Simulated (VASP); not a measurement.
# B2Te (P-6m2) in VASP: further runs

B2Te is run at these levels: PBE; tasks: relaxation of cell and atoms, single point.

Program: VASP 6.6.1. These are calculated values, not measurements. Logs are shortened: lines on timing, memory, paths and dates and some standing lists are left out, and cuts for length are marked.

**1. The cell of the first run**

It takes space group P-6m2 (No. 187, hexagonal). Conventional cell: a = 3.077 Å, b = 3.077 Å, c = 4.850 Å, α = 90.00°, β = 90.00°, γ = 120.00°. Within 2.9 Å of B (site symmetry 3m) lie 2 B at 2.18 to 2.67 Å and 3 Te at 2.22 Å. Within 2.9 Å of Te (site symmetry -6m2) lie 6 B at 2.22 Å.

The cell was generated, and may not be a known phase.

**2. Relaxation of cell and atoms, PBE**

File INCAR:

```
  ALGO = Normal
  EDIFF = 1E-7
  EDIFFG = -0.04
  ENCUT = 500
  GGA = PE
  GGA_COMPAT = False
  IBRION = 2
  ISIF = 3
  ISMEAR = 0
  LASPH = True
  LCHARG = False
  LREAL = False
  LWAVE = False
  NELM = 120
  NELMIN = 4
  NSW = 90
  PREC = Accurate
  SIGMA = 0.1
```

File KPOINTS:

```
k-points
0
Gamma
  6 6 4
```

File POSCAR:

```
B2Te
1.0
    3.0766687000      0.0000000000      0.0000000000
   -1.5383343500      2.6644732500      0.0000000000
    0.0000000000      0.0000000000      4.8500064000
B Te
2 1
Direct
    0.6666666700      0.3333333300      0.7249647000
    0.6666666700      0.3333333300      0.2750353000
    0.0000000000      0.0000000000      0.0000000000
```

Potentials or basis: VASP PAW PBE potentials, release 64 (B, Te).

Started as:

```console
> cat potpaw_PBE.64/B/POTCAR potpaw_PBE.64/Te/POTCAR > POTCAR
> mpirun -np 1 vasp_std > vasp.out
```

OUTCAR:

```text
EDIFF = 1E-7
   EDIFFG = -0.04
   ENCUT = 500
   GGA = PE
   IBRION = 2
   ISIF = 3
   ISMEAR = 0
   LASPH = True
   LREAL = False
   NELM = 120
   NELMIN = 4
   NSW = 90
   PREC = Accurate

 ion  position               nearest neighbor table
   1  0.667  0.333  0.725-   3 2.22   3 2.22   3 2.22
   2  0.667  0.333  0.275-   3 2.22   3 2.22   3 2.22
   3  0.000  0.000  0.000-   1 2.22   2 2.22   1 2.22   2 2.22   1 2.22   2 2.22

  LATTYP: Found a hexagonal cell.
 ALAT       =     3.0766687000
 C/A-ratio  =     1.5763824035

  Lattice vectors:

 A1 = (   3.0766687000,   0.0000000000,   0.0000000000)
 A2 = (  -1.5383343500,   2.6644732500,   0.0000000000)
 A3 = (   0.0000000000,   0.0000000000,   4.8500064000)

Analysis of symmetry for initial positions (statically):
=====================================================================
 Subroutine PRICEL returns:
 Original cell was already a primitive cell.

 Routine SETGRP: Setting up the symmetry group for a
 hexagonal supercell.

 Subroutine GETGRP returns: Found 12 space group operations
 (whereof 12 operations were pure point group operations)
 out of a pool of 24 trial point group operations.

The static configuration has the point symmetry D_3h.

Analysis of symmetry for dynamics (positions and initial velocities):
=====================================================================
 Subroutine PRICEL returns:
 Original cell was already a primitive cell.

 Routine SETGRP: Setting up the symmetry group for a
 hexagonal supercell.

 Subroutine GETGRP returns: Found 12 space group operations
 (whereof 12 operations were pure point group operations)
 out of a pool of 24 trial point group operations.

The dynamic configuration has the point symmetry D_3h.

 Subroutine INISYM returns: Found 12 space group operations
 (whereof 12 operations are pure point group operations),
 and found     1 'primitive' translations

----------------------------------------------------------------------------------------

                                     Primitive cell

  volume of cell :      39.7589

  direct lattice vectors                    reciprocal lattice vectors
     3.076668700  0.000000000  0.000000000     0.325026871  0.187654352  0.000000000
    -1.538334350  2.664473250  0.000000000     0.000000000  0.375308703  0.000000000
     0.000000000  0.000000000  4.850006400     0.000000000  0.000000000  0.206185295

  length of vectors
     3.076668700  3.076668697  4.850006400     0.375308703  0.375308703  0.206185295

  position of ions in fractional coordinates (direct lattice)
     0.666666670  0.333333330  0.724964700
     0.666666670  0.333333330  0.275035300
     0.000000000  0.000000000  0.000000000

  ion indices of the primitive-cell ions
   primitive index   ion index
                 1           1
                 2           2
                 3           3

----------------------------------------------------------------------------------------

 KPOINTS: k-points

Automatic generation of k-mesh.
 Grid dimensions read from file:
 generate k-points for:    6    6    4

 Generating k-lattice:

  Cartesian coordinates                     Fractional coordinates (reciprocal lattice)
     0.054171145  0.031275725  0.000000000     0.166666667 -0.000000000  0.000000000
     0.000000000  0.062551451  0.000000000     0.000000000  0.166666667  0.000000000
     0.000000000  0.000000000  0.051546324     0.000000000  0.000000000  0.250000000

  Length of vectors
     0.062551450  0.062551451  0.051546324

  Shift w.r.t. Gamma in fractional coordinates (k-lattice)
     0.000000000  0.000000000  0.000000000

 Subroutine IBZKPT returns following result:
 ===========================================

 Found     21 irreducible k-points:

 Following reciprocal coordinates:
            Coordinates               Weight
  0.000000  0.000000  0.000000      1.000000
  0.166667 -0.000000  0.000000      6.000000
  0.333333  0.000000  0.000000      6.000000
  0.500000 -0.000000  0.000000      3.000000
  0.166667  0.166667  0.000000      6.000000
  0.333333  0.166667  0.000000     12.000000
[... 13 lines left out ...]
  0.333333  0.166667  0.500000     12.000000
  0.333333  0.333333  0.500000      2.000000
   k-points           NKPTS =     21   k-points in BZ     NKDIM =     21   number of bands    NBANDS=     10
   number of dos      NEDOS =    301   number of ions     NIONS =      3
   total plane-waves  NPLWV =  20736
   dimension x,y,z NGX =    24 NGY =   24 NGZ =   36
   dimension x,y,z NGXF=    48 NGYF=   48 NGZF=   72
   ions per type =               2   1
   NGX,Y,Z   is equivalent  to a cutoff of  12.97, 12.97, 12.34 a.u.
   NGXF,Y,Z  is equivalent  to a cutoff of  25.94, 25.94, 24.68 a.u.
 SYSTEM =  unknown system
   PREC   = accura    normal or accurate (medium, high low for compatibility)
   ISTART =      0    job   : 0-new  1-cont  2-samecut
   ICHARG =      2    charge: 1-file 2-atom 10-const
   ISPIN  =      1    spin polarized calculation?
   LNONCOLLINEAR =      F non collinear calculations
   LSORBIT =      F    spin-orbit coupling
   LASPH  =      T    aspherical Exc in radial PAW
   ENCUT  =  500.0 eV  36.75 Ry    6.06 a.u.   5.61  5.61  8.84*2*pi/ulx,y,z
   NELM   =    120;   NELMIN=  4; NELMDL= -5     # of ELM steps
   EDIFF  = 0.1E-06   stopping-criterion for ELM
   LREAL  =      F    real-space projection
   EDIFFG = -.4E-01   stopping-criterion for IOM
   NSW    =     90    number of steps for IOM
   IBRION =      2    ionic relax: 0-MD 1-quasi-New 2-CG
   NFREE  =      1    steps in history (QN), initial steepest desc. (CG)
   ISIF   =      3    stress and relaxation
   ISYM   =      2    0-nonsym 1-usesym 2-fastsym
   POTIM  = 0.5000    time-step for ionic-motion
   TEBEG  =    0.0;   TEEND  =   0.0 temperature during run
   PSTRESS=    0.0 pullay stress
   NELECT =      12.0000    total number of electrons
   NUPDOWN=      -1.0000    fix difference up-down
   EMIN   =  10.00;   EMAX   =-10.00  energy-range for DOS
   EFERMI =   0.00;   METHOD = LEGACY
   ISMEAR =     0;   SIGMA  =   0.10  broadening in eV -4-tet -1-fermi 0-gaus
   EFERMI_NEDOS =   21; number of points for ismear=-14 and -15
   IALGO  =     38    algorithm
   IMIX   =      4    mixing-type and parameters
     AMIX     =   0.40;   BMIX     =  1.00
     AMIX_MAG =   1.60;   BMIX_MAG =  1.00
  volume/ion in A,a.u.               =      13.25        89.44
  Fermi-wavevector in a.u.,A,eV,Ry     =   1.098138  2.075181 16.407376  1.205908
  Thomas-Fermi vector in A             =   2.234511
   LORBIT       =      0    0 simple, 1 ext, 2 COOP (PROOUT), +10 PAW based schemes
   GGA     = PE    functional components
   LHFCALC =     F    Hartree Fock is set to
   AEXX    =    0.0000 exact exchange contribution
   IVDW    =     0    specifies the selected vdW correction
   LEPSILON=     F    determine dielectric tensor
   LRPA    =     F    only Hartree local field effects (RPA)
 conjugate gradient relaxation of ions
 non-spin polarized calculation
 Gauss-broadening in eV      SIGMA  =   0.10
  energy-cutoff  :      500.00
  volume of cell :       39.76
 maximum number of plane-waves:      1026
 NGX is ok and might be reduce to    24

--------------------------------------- Ionic step        1  -------------------------------------------

 number of electron      12.0000001 magnetization

 Free energy of the ion-electron system (eV)
  ---------------------------------------------------
  ext. energy  EPLUGINS =         0.00000000
  ---------------------------------------------------
  free energy    TOTEN  =       -10.26001401 eV

  energy without entropy =      -10.25635920  energy(sigma->0) =      -10.25818661

------------------------ aborting loop because EDIFF is reached ----------------------------------------

  FORCE on cell =-STRESS in cart. coord.  units (eV):
  Direction    XX          YY          ZZ          XY          YZ          ZX
  --------------------------------------------------------------------------------------
  -------------------------------------------------------------------------------------
  Total       11.7035486     11.7035485     -2.0366043      0.0000000      0.0000000      0.0000000
  in kB      471.6216507    471.6216495    -82.0696989      0.0000000      0.0000000      0.0000000
  external PRESSURE =     287.0578671 kB  Pullay stress =       0.0000000 kB
[... 59 lines left out ...]
  energy  without entropy=      -12.3866455687  energy(sigma->0) =      -12.39707050

--------------------------------------- Ionic step        3  -------------------------------------------

 number of electron      12.0000000 magnetization

 E-fermi :   6.0215     XC(G=0):  -9.8855

 val. band max:        6.0155687672   @ k =   0.5000  -0.0000   0.5000
 cond. band min:       6.0300988802   @ k =   0.1667   0.1667   0.5000
 fundamental gap:      0.0145301129
 Fermi energy:         6.0214992061

 k-point     1 :       0.0000    0.0000    0.0000
  band No.  band energies     occupation
      1      -8.5847      2.00000
      2      -0.8207      2.00000
      3      -0.7355      2.00000
      4       4.8009      2.00000
      5       4.8009      2.00000
      6       7.3396      0.00000
      7       8.4322      0.00000
      8       8.4322      0.00000
      9       9.7918      0.00000
     10       9.7918      0.00000
[... 288 lines left out ...]
  FREE ENERGIE OF THE ION-ELECTRON SYSTEM (eV)
  ---------------------------------------------------
  free  energy   TOTEN  =       -12.4547023089 eV

  energy  without entropy=      -12.4424383923  energy(sigma->0) =      -12.44857035

[... ionic steps 4 to 8 ...]

--------------------------------------- Ionic step        9  -------------------------------------------

 number of electron      11.9999998 magnetization

------------------------ aborting loop because EDIFF is reached ----------------------------------------

  FORCE on cell =-STRESS in cart. coord.  units (eV):
  Direction    XX          YY          ZZ          XY          YZ          ZX
  --------------------------------------------------------------------------------------
  -------------------------------------------------------------------------------------
  Total        0.0027302      0.0027302      0.3995355      0.0000000      0.0000000      0.0000000
  in kB        0.0952931      0.0952931     13.9453049      0.0000000      0.0000000      0.0000000
  external PRESSURE =       4.7119637 kB  Pullay stress =       0.0000000 kB
[... 59 lines left out ...]
  energy  without entropy=      -12.6971590705  energy(sigma->0) =      -12.70246680

--------------------------------------- Ionic step       11  -------------------------------------------

 number of electron      11.9999998 magnetization

 Free energy of the ion-electron system (eV)
  ---------------------------------------------------
  ext. energy  EPLUGINS =         0.00000000
  ---------------------------------------------------
  free energy    TOTEN  =       -12.70864365 eV

  energy without entropy =      -12.69820603  energy(sigma->0) =      -12.70342484

 E-fermi :   7.0203     XC(G=0): -10.3258

 val. band max:        6.9729817503   @ k =   0.5000  -0.0000   0.5000
 cond. band min:       7.0590356345   @ k =   0.1667   0.1667   0.5000
 fundamental gap:      0.0860538843
 Fermi energy:         7.0202680452

 k-point     1 :       0.0000    0.0000    0.0000
  band No.  band energies     occupation
      1      -8.1462      2.00000
      2      -0.0629      2.00000
      3       0.0911      2.00000
      4       5.8349      2.00000
      5       5.8349      2.00000
      6       8.9898      0.00000
      7       9.6898      0.00000
      8       9.6898      0.00000
      9      11.4724      0.00000
     10      11.4724      0.00000
[... 288 lines left out ...]
  FREE ENERGIE OF THE ION-ELECTRON SYSTEM (eV)
  ---------------------------------------------------
  free  energy   TOTEN  =       -12.7086436535 eV

  energy  without entropy=      -12.6982060262  energy(sigma->0) =      -12.70342484

 reached required accuracy - stopping structural energy minimisation
```

Run time: 55 s. Hardware: 1 thread of Intel Xeon (Emerald Rapids), shared host; peak memory 0.16 GiB.

Results:

- Free energy: -12.7086 eV
- Relaxed volume: 15.34 Å³/atom
- Relaxed cell: a = 3.438 Å, b = 3.438 Å, c = 4.495 Å, α = 90.00°, β = 90.00°, γ = 120.00°
- Space group after relaxing (to 0.1 Å): P-6m2 (No. 187)
- Energy gained by relaxing: 816.2 meV/atom
- Ionic steps: 11
- Pressure after relaxing: 0.0 GPa
- Band gap on the k mesh: zero (bands 6 and 7 overlap by 2.83 eV)

The path:
```csv
step,energy change (eV),largest force (eV/Å),pressure (GPa),volume (Å³)
1,0.0000,4.4659,28.71,39.76
2,-2.1475,0.2605,-10.00,54.29
3,-2.1947,1.4411,-9.32,51.25
4,-2.1579,3.8848,5.41,45.97
5,-2.4138,0.3051,-3.43,48.43
6,-2.4140,0.3615,-3.28,48.37
7,-2.4457,0.1740,-0.52,46.36
8,-2.4458,0.2038,-0.35,46.26
9,-2.4477,0.0776,0.47,45.90
10,-2.4478,0.0299,0.33,45.96
11,-2.4486,0.0016,0.03,46.01
```

Final structure:
```
CELL_PARAMETERS angstrom
3.43806 0.00000 0.00000
-1.71903 2.97745 0.00000
0.00000 0.00000 4.49471
ATOMIC_POSITIONS crystal
B 0.66667 0.33333 0.68223
B 0.66667 0.33333 0.31777
Te 0.00000 0.00000 0.00000
```

Levels at points of the mesh, in eV from the Fermi level:
```tsv
k point	band 3	band 4	band 5	band 6	band 7	band 8	band 9	band 10
(0.00, 0.00, 0.00)	-6.93	-1.19	-1.19	1.97	2.67	2.67	4.45	4.45
(0.50, 0.00, 0.00)	-5.36	-4.17	-3.45	-1.97	-0.46	1.90	3.47	4.36
(0.00, 0.00, 0.50)	-2.41	-0.13	-0.13	0.86	0.86	1.40	4.45	4.45
(0.50, 0.00, 0.50)	-7.94	-5.41	-2.56	-0.17	-0.05	1.19	4.00	6.67
```

Caveat: the k points lie up to 0.35 Å⁻¹ apart in the final cell, too coarse for converged energies and pressures of a metal; the volume moved by over 15 % at a fixed basis, so the end points are rough; spin-orbit coupling is left out, which moves the levels of the heavy elements.

**3. Single point, PBE**

This run uses another cell than the first one, of 15.38 Å³/atom.

File INCAR:

```
PREC = Accurate
ENCUT = 500
EDIFF = 1E-6
ISMEAR = 0
SIGMA = 0.1
LREAL = False
LASPH = True
NELM = 120
ALGO = Normal
ISIF = 2
LWAVE = False
LCHARG = False
GGA = PE
NBANDS = 13
GGA_COMPAT = False
```

File KPOINTS:

```
regular mesh
0
Gamma
  18 18 10
```

File POSCAR:

```
B2Te
1.0
    3.4296746269      0.0000000000      0.0000000000
   -1.7148373135      2.9701853536      0.0000000000
    0.0000000000      0.0000000000      4.5289056425
B Te
2 1
Direct
    0.6666666667      0.3333333333      0.6800046318
    0.6666666667      0.3333333333      0.3199953682
    0.0000000000      0.0000000000      0.0000000000
```

Potentials or basis: VASP PAW PBE potentials, release 64 (B, Te).

Started as:

```console
> cat potpaw_PBE.64/B/POTCAR potpaw_PBE.64/Te/POTCAR > POTCAR
> mpirun -np 1 vasp_std > vasp.out
```

It took 76 s on 1 thread of Intel Xeon (Emerald Rapids), shared host; peak memory 0.27 GiB.

It converged, with:

```
Free energy            : -12.7508 eV
Pressure               : 0.0 GPa
Band gap on the k mesh : zero (bands 6 and 7 overlap by 2.92 eV)
```

Levels at points of the mesh, in eV from the Fermi level:
```tsv
k point	band 4	band 5	band 6	band 7	band 8	band 9
(0.00, 0.00, 0.00)	-1.08	-1.08	2.11	2.70	2.70	4.51
(0.50, 0.00, 0.00)	-4.20	-3.36	-2.00	-0.52	1.90	3.51
(0.00, 0.00, 0.50)	-0.02	-0.02	0.88	0.88	1.42	4.53
(0.50, 0.00, 0.50)	-5.41	-2.46	-0.16	-0.14	1.24	3.96
```

Caveat: spin-orbit coupling is left out, which moves the levels of the heavy elements.

**4. Single point, PBE**

This run uses another cell than the first one, of 15.34 Å³/atom.

File INCAR:

```
  ALGO = Normal
  EDIFF = 1E-6
  ENCUT = 500
  GGA = PE
  GGA_COMPAT = F
  ISIF = 2
  ISMEAR = 0
  LASPH = T
  LCHARG = F
  LREAL = F
  LWAVE = F
  NBANDS = 13
  NELM = 120
  PREC = Accurate
  SIGMA = 0.1
```

File KPOINTS:

```
k-points
0
Gamma
  6 6 4
```

File POSCAR:

```
B2Te
1.0
    3.4380098677      0.0000000000      0.0000000000
   -1.7190049339      2.9774038839      0.0000000000
    0.0000000000      0.0000000000      4.4947054711
B Te
2 1
Direct
    0.6666666667      0.3333333333      0.6821954963
    0.6666666667      0.3333333333      0.3178045037
    0.0000000000      0.0000000000      0.0000000000
```

Started as:

```console
> cat potpaw_PBE.64/B/POTCAR potpaw_PBE.64/Te/POTCAR > POTCAR
> mpirun -np 1 vasp_std > vasp.out
```

Wall time 8.6 s (1 thread of Intel Xeon 8481C, shared host); peak memory 0.17 GiB.

Results (log left out):

```
Free energy            : -12.7095 eV
Pressure               : 0.0 GPa
Largest force          : 0.007 eV/Å
Band gap on the k mesh : zero (bands 6 and 7 overlap by 2.83 eV)
```

Forces on the atoms (eV/Å):
```
B    0.000  0.000  0.007
B    0.000  0.000 -0.007
Te   0.000  0.000  0.000
```

Levels at points of the mesh, in eV from the Fermi level:
```tsv
k point	band 4	band 5	band 6	band 7	band 8	band 9
(0.00, 0.00, 0.00)	-1.18	-1.18	1.97	2.67	2.67	4.45
(0.50, 0.00, 0.00)	-4.17	-3.45	-1.97	-0.46	1.90	3.47
(0.00, 0.00, 0.50)	-0.13	-0.13	0.86	0.86	1.40	4.45
(0.50, 0.00, 0.50)	-5.41	-2.56	-0.17	-0.05	1.19	4.00
```

Caveat: spin-orbit coupling is left out, which moves the levels of the heavy elements.

**5. Overview**

| task | cell | k mesh | gap on the mesh (eV) | pressure (GPa) |
| --- | --- | --- | --- | --- |
| relaxation of cell and atoms | relaxed from a = 3.077, b = 3.077, c = 4.850 Å, angles 90.0, 90.0, 120.0°, 3 atoms, atomic positions A | 6 × 6 × 4 | none | 0.0 |
| single point | a = 3.430, b = 3.430, c = 4.529 Å, angles 90.0, 90.0, 120.0°, 3 atoms, atomic positions B | 18 × 18 × 10 | none | 0.0 |
| single point | a = 3.438, b = 3.438, c = 4.495 Å, angles 90.0, 90.0, 120.0°, 3 atoms, atomic positions C | 6 × 6 × 4 | none | 0.0 |

Alike in all rows: level PBE; potentials or basis VASP PAW PBE potentials, release 64 (B, Te); no spin polarisation; cutoff (eV) 500; smearing gaussian 0.1 eV.

Caveats: some runs use coarse meshes; spin-orbit coupling is left out, which moves the levels of the heavy elements; the volume moved by over 15 % at a fixed basis, so the end points are rough (at least some runs).

Total energies depend on the potentials used, so only differences within one code and one set of settings carry meaning.

The gap in the log of VASP goes by the Fermi energy; the results here count the filled bands.